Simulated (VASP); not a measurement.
Crystal: Al3BN2.

```
Al B N
1.0
     3.11515    0.00000    0.00000
    -1.55758    2.69780    0.00000
     0.00000    0.00000    7.95197
Al B N
3 1 2
Direct
  0.33333 0.66667 0.66500
  0.66667 0.33333 0.33500
  0.00000 0.00000 0.00000
  0.00000 0.00000 0.50000
  0.33333 0.66667 0.16470
  0.66667 0.33333 0.83530
```

The cell was generated, and may not be a known phase.

```yaml
Program: VASP 6.6.1
Task: relaxation of cell and atoms
Functional: PBE
Potentials_or_basis: VASP PAW PBE potentials, release 64 (Al, B, N)
Cutoff: 600 eV
k_mesh: 6 × 6 × 2
Occupations: gaussian, width 0.1 eV
Spin: no spin polarisation
```

At the start: pressure -22.7 GPa; volume 11.14 Å³/atom.

Q: Where does the relaxation end?

A: Over 8 steps the energy falls by 343.9 meV/atom and the volume is 9.35 Å³/atom (-16.1 %); space group P-3m1 (No. 164, to 0.1 Å) before and after.

Step by step:
| step | energy change (eV) | largest force (eV/Å) | pressure (GPa) | volume (Å³) |
| --- | --- | --- | --- | --- |
| 1 | 0.0000 | 2.9651 | -22.70 | 66.83 |
| 2 | -1.4122 | 1.3272 | 14.50 | 52.70 |
| 3 | -1.4613 | 1.6839 | 6.66 | 54.47 |
| 4 | -1.9621 | 0.5989 | 4.42 | 54.90 |
| 5 | -2.0234 | 0.5419 | 4.13 | 55.05 |
| 6 | -2.0249 | 0.6369 | 4.14 | 55.08 |
| 7 | -2.0231 | 0.6006 | -3.97 | 57.15 |
| 8 | -2.0633 | 0.0240 | -0.10 | 56.09 |

Final structure:
```xyz
6
Lattice="2.8714 0.0000 0.0000 -1.4357 2.4867 0.0000 0.0000 0.0000 7.8555" Properties=species:S:1:pos:R:3 pbc="T T T"
Al    0.0000    1.6578    5.4964
Al    1.4357    0.8289    2.3591
Al    0.0000    0.0000    0.0000
B     0.0000    0.0000    3.9278
N     0.0000    1.6578    1.1715
N     1.4357    0.8289    6.6840
```

Caveat: the k points lie up to 0.42 Å⁻¹ apart in the final cell, too coarse for converged energies and pressures of a metal; the volume moved by over 15 % at a fixed basis, so the end points are rough.

The PBE cell relaxation behind this (6 atoms in its input) took 50 s on one MPI rank of Intel Xeon 6975P-C (Granite Rapids). The command was `mpirun -np 1 vasp_std > vasp.out`. The host was shared with other jobs.
